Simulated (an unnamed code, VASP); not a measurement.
NaSrI3: VASP beside the unnamed code

POSCAR

```
NaSrI3
1.0
    6.5256425328      0.0000000000      0.0000000000
    0.0000000000      6.5256425328      0.0000000000
    0.0000000000      0.0000000000      6.3679466142
Na Sr I
1 1 3
Direct
    0.0000000000      0.0000000000      0.0000000000
    0.5000000000      0.5000000000      0.5000000000
    0.5000000000      0.5000000000      0.0000000000
    0.5000000000      0.0000000000      0.5000000000
    0.0000000000      0.5000000000      0.5000000000
```

Contents of INCAR.step1:

```
ALGO     = Normal         # electronic algorithm
EDIFF    = 1E-5           # SCF threshold, eV
ENCUT    = 520            # plane-wave cutoff, eV
GGA      = PE             # functional
ISIF     = 2              # what is computed and relaxed
ISMEAR   = 0              # smearing method
LASPH    = True           # aspherical terms in the spheres
LREAL    = False          # projectors in reciprocal space
LWAVE    = True           # write WAVECAR
NBANDS   = 27             # bands
NELM     = 100            # most SCF steps
PREC     = Accurate       # precision mode
SIGMA    = 0.01           # smearing width, eV
```

File INCAR.step2:

```
ALGO     = Normal         # electronic algorithm
EDIFF    = 1E-7           # SCF threshold, eV
ENCUT    = 520            # plane-wave cutoff, eV
GGA      = PE             # functional
HFSCREEN = 0.2079         # screening, 1/A
ISIF     = 2              # what is computed and relaxed
ISMEAR   = 0              # smearing method
ISTART   = 1            
LASPH    = True           # aspherical terms in the spheres
LCHARG   = True           # write CHGCAR
LELF     = True           # ELF
LHFCALC  = True           # exact exchange
LREAL    = False          # projectors in reciprocal space
LVHAR    = True         
LWAVE    = False          # write WAVECAR
NBANDS   = 27             # bands
NELM     = 100            # most SCF steps
PREC     = Accurate       # precision mode
PRECFOCK = Fast         
SIGMA    = 0.01           # smearing width, eV
```

KPOINTS

```
k-points
0
Gamma
  2 2 2
```

Input for the unnamed code:

```yaml
crystal:
  lattice:
    - [6.5256425328, 0.0, 0.0]
    - [0.0, 6.5256425328, 0.0]
    - [0.0, 0.0, 6.3679466142]
  atoms:
    - { symbol: Na, position: [0.0, 0.0, 0.0] }
    - { symbol: Sr, position: [0.5, 0.5, 0.5] }
    - { symbol: I, position: [0.5, 0.5, 0.0] }
    - { symbol: I, position: [0.5, 0.0, 0.5] }
    - { symbol: I, position: [0.0, 0.5, 0.5] }
kpoints:
  mp_grid: { grid: [2, 2, 2] }
  band_path:
    path: [[0.0, 0.0, 0.0], [0.0, 0.5, 0.0], [0.5, 0.5, 0.0], [0.5, 0.5, 0.5]]
    npoints: 1
hamiltonian:
  xc: hse06
scf:
  occupations: { method: fixed }
  n_extra_bands: 5
output:
  forces: true
  stress: true
  eigenvalues: true
```

Change from the starting cell: epitaxial_xy strain +2.0%.

Alike in both runs: task single point; functional HSE06; k mesh 2 × 2 × 2; no spin polarisation.

|  | VASP | unnamed code |
| --- | --- | --- |
| version | VASP 6.6.1 | unnamed code |
| potentials or method | VASP PAW PBE potentials, release 64 (Na_pv, Sr_sv, I) | plane waves, PAW |
| plane-wave cutoff (eV) | 520 | 420 |
| occupations | gaussian, width 0.01 eV | fixed |
| valence electrons in the cell | 38 | 70 |

```csv
,VASP,unnamed code,unnamed code less VASP
gap on the k mesh at the Fermi level (eV),3.33,3.32,-0.001
pressure (GPa),-0.3,-0.3,-0.01
"traceless stress, the component that is largest in VASP (GPa)",0.45,0.45,-0.002
```

VASP's potentials hold 38 valence electrons a cell and the unnamed code's 70, so a difference there can come from the potentials and not from the codes. The unnamed code's warnings: stress exchange threshold loose, stress scf threshold loose.

The k mesh is coarse, so the values compare programs but aren't converged. Neither program's run includes spin-orbit coupling.

Cost of the runs:

- unnamed code: 199 s of wall time on 2 threads (processor not recorded), started by `dft run input.yaml --threads 2 --pin off --max-ram 2211MiB --backend cpu --events-out ev --progress --plain --runs-dir out`.

Each run was timed once on a host shared with other jobs, which can slow it. A run may also have computed things that aren't shown. The unnamed code was a development build.
